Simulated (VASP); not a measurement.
**Al2Cl: single point with PBE**

Crystal: Al2Cl.

```
Al Cl
1.0
     3.51933    0.00000    0.00000
     0.00000    3.51933    0.00000
     0.00000    0.00000   10.49579
Al Cl
4 2
Cartesian
  0.0000 1.7597 2.0615
  0.0000 1.7597 7.3094
  1.7597 0.0000 3.1864
  1.7597 0.0000 8.4343
  0.0000 0.0000 0.0000
  1.7597 1.7597 5.2479
```

```json
{
  "Program": "VASP 6.6.1",
  "Task": "single point",
  "Functional": "PBE",
  "Potentials or basis": "VASP PAW PBE potentials, release 64 (Al, Cl)",
  "Cutoff": "500 eV",
  "k mesh": "10 × 10 × 4",
  "Occupations": "gaussian, width 0.1 eV",
  "Spin": "no spin polarisation",
  "Dipole correction": "no",
  "Further INCAR settings": "ALGO = Normal; EDIFF = 1e-06; NBANDS = 22"
}
```

- Pressure: 0.0 GPa
- Largest force: 0.003 eV/Å
- Band gap on the k mesh: zero (bands 13 and 14 overlap by 4.16 eV)

Forces on the atoms (eV/Å):
```
Al   0.000  0.000  0.003
Al   0.000  0.000  0.003
Al   0.000  0.000 -0.003
Al   0.000  0.000 -0.003
Cl   0.000  0.000  0.000
Cl   0.000  0.000  0.000
```

Levels at points of the mesh, in eV from the Fermi level:
| k point | band 9 | band 10 | band 11 | band 12 | band 13 | band 14 | band 15 | band 16 |
| --- | --- | --- | --- | --- | --- | --- | --- | --- |
| (0.00, 0.00, 0.00) | -4.36 | -4.20 | -1.83 | 0.99 | 1.57 | 1.57 | 2.16 | 2.22 |
| (0.50, 0.00, 0.00) | -4.15 | -4.15 | -4.14 | -4.14 | 1.50 | 1.50 | 1.63 | 1.63 |
| (0.50, 0.50, 0.00) | -2.84 | -2.84 | -2.82 | -2.82 | -1.84 | -1.84 | -1.69 | -1.69 |
| (0.00, 0.00, 0.50) | -4.39 | -4.39 | -0.39 | -0.39 | 1.85 | 1.85 | 1.88 | 1.88 |
| (0.50, 0.00, 0.50) | -4.14 | -4.14 | -3.39 | -3.39 | 0.35 | 0.35 | 2.77 | 2.77 |
| (0.50, 0.50, 0.50) | -2.71 | -2.71 | -2.32 | -2.32 | -2.32 | -2.32 | -2.05 | -2.05 |

Wall time 2.3 min on 1 thread of Intel(R) Xeon(R) Processor (Emerald Rapids), with other jobs on the host, peak memory 0.31 GiB.
